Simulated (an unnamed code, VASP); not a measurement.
Ge in VASP and in the unnamed code

```xyz
4
Lattice="4.0007 0.0000 0.0000 -2.0004 3.4647 0.0000 0.0000 0.0000 6.5354" Properties=species:S:1:pos:R:3 pbc="T T T"
Ge    0.0000    2.3098   -0.0046
Ge    2.0004    1.1549    3.2631
Ge    0.0000    2.3098    2.4489
Ge    2.0004    1.1549    5.7166
```

Change from the starting cell: strained cell.

Alike in both runs: functional r2SCAN; k mesh 9 × 9 × 6; occupations gaussian, width 0.01 eV; no spin polarisation.

The unnamed code relaxed the structure, and its values are those at the end. VASP's run is a single point on that final structure, the one shown.

```csv
,VASP,unnamed code
version,VASP 6.6.1,unnamed code
potentials or method,"VASP PAW PBE potentials, release 64 (Ge_d)","scalar-relativistic, plane waves, PAW"
plane-wave cutoff (eV),550,500
valence electrons in the cell,56,56
```

```csv
,VASP,unnamed code,unnamed code less VASP
gap on the k mesh at the Fermi level (eV),none,none,-
pressure (GPa),0.6,0.6,-0.06
```

VASP's potentials were made for PBE, not for r2SCAN. A gap of «none» marks a metal or a gap that the smearing closes. The unnamed code's warnings: stress scf threshold loose.

Run times:

|  | VASP | unnamed code |
| --- | --- | --- |
| wall time | not given | 10 s |
| run on | 1 core | 4 threads |
| processor | virtual AMD Turin | Intel Xeon Platinum 8259CL (Skylake/Cascade Lake) |
| launch command | `mpirun -np 1 vasp_std > vasp.out` | `dft run input.yaml --threads 4 --pin off --max-ram 10240MiB --backend cpu --events-out ev --progress --plain --runs-dir out` |

Each time is that of a single run on a host shared with other jobs, which can slow it. The unnamed code's time covers its whole relaxation, of 2 steps. The unnamed code was a development build.
